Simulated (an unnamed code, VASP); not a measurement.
## One calculation of MnO, two programs

```
Mn O
1.0
    -0.04444    2.19978    2.19978
     2.19978   -0.04444    2.19978
     2.19978    2.19978   -0.04444
Mn O
1 1
Cartesian
  0.0000 0.0000 0.0000
  2.1776 2.1776 2.1776
```

Change from the starting cell: equal xy, yz and zx shear strains of -2 %, crystal datasets.

Alike in both runs: task electric field gradients; functional PBE; k mesh 16 × 16 × 16; occupations fermi-dirac, width 0.05 eV; collinear spin.

|  | VASP | unnamed code |
| --- | --- | --- |
| version | VASP 6.6.1 | unnamed code |
| potentials or method | VASP PAW PBE potentials, release 64 (Mn_pv, O), cutoff 520 eV | all-electron PAW with datasets made for the crystal, scalar-relativistic |

```tsv
	VASP	unnamed code	unnamed code less VASP
pressure (GPa)	0.1	-0.1	-0.20
traceless stress, the component that is largest in VASP (GPa)	1.26	1.25	-0.003
net moment per atom (μB)	2.38	2.38	0.000
size of the moment on the site where the two differ most (μB)	4.32	4.05	-0.277
size of Vzz on the site where it differs most (V/Å²)	3.2	3.5	+0.33
```

Site moments also hang on the region over which each program counts them. The unnamed code ran all-electron here, and VASP with PAW potentials.

Time and hardware:

- unnamed code: 90 s of wall time on 1 thread of an Intel Xeon Platinum 8488C (Sapphire Rapids), started by `dft run input.yaml --threads 1 --pin off --max-ram 3072MiB --backend cpu --events-out ev --progress --plain --runs-dir out`.

Each time is that of a single run on a shared host, so it is rough. A run may also have computed things that aren't shown. The unnamed code was a development build. These times show the scale of the cost.
